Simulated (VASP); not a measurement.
## GaSb: single point with PBEsol

GaSb:

```
Ga Sb
1.0
     0.01581    3.07064    3.04259
     3.07064    0.01581    3.04259
     3.08645    3.08645    0.00000
Ga Sb
1 1
Direct
  0.00077 0.00077 0.99923
  0.24923 0.24923 0.25077
```

* Program: VASP 6.6.1
* Task: single point
* Functional: PBEsol
* Potentials or basis: VASP PAW PBE potentials, release 64 (Ga_d, Sb)
* Cutoff: 500 eV
* k mesh: 10 × 10 × 10
* Occupations: gaussian, width 0.01 eV
* Spin: no spin polarisation
* Dipole correction: no
* Further INCAR settings: ALGO = Normal; EDIFF = 1e-06; NBANDS = 16

```
Pressure               : -0.2 GPa
Band gap on the k mesh : 0.02 eV
```

Forces on the atoms (eV/Å):
```
Ga   0.000  0.000 -0.002
Sb   0.000  0.000  0.002
```

Stress tensor (GPa, compression positive):
```
-0.31 -0.39  0.00
-0.39 -0.31  0.00
 0.00  0.00  0.06
```

Levels at points of the mesh, in eV from the valence-band top:
```
           k point  band 6  band 7  band 8  band 9  band 10  band 11  band 12  band 13
(0.00, 0.00, 0.00)  -11.51   -0.08   -0.06    0.00     0.02     2.70     2.72     2.79
(0.50, 0.00, 0.00)   -9.87   -6.40   -1.25   -1.15     0.27     3.64     3.71     6.27
(0.50, 0.50, 0.00)   -9.04   -6.82   -2.69   -2.58     0.76     1.12     8.61     8.66
(0.00, 0.00, 0.50)   -9.90   -6.41   -1.17   -1.13     0.37     3.70     3.73     6.32
(0.50, 0.00, 0.50)   -9.07   -6.86   -2.59   -2.58     0.84     1.16     8.61     8.62
```

Run time: 2.8 min on 1 thread of Intel Xeon 8259CL (shared host), peak memory 0.29 GiB.

Caveat: semilocal functionals underestimate gaps, and a narrow one can read as zero; the PAW data sets were made with another functional, which shifts forces and pressure a little; spin-orbit coupling is left out, which moves the levels of the heavy elements. A k mesh can miss the band edges.
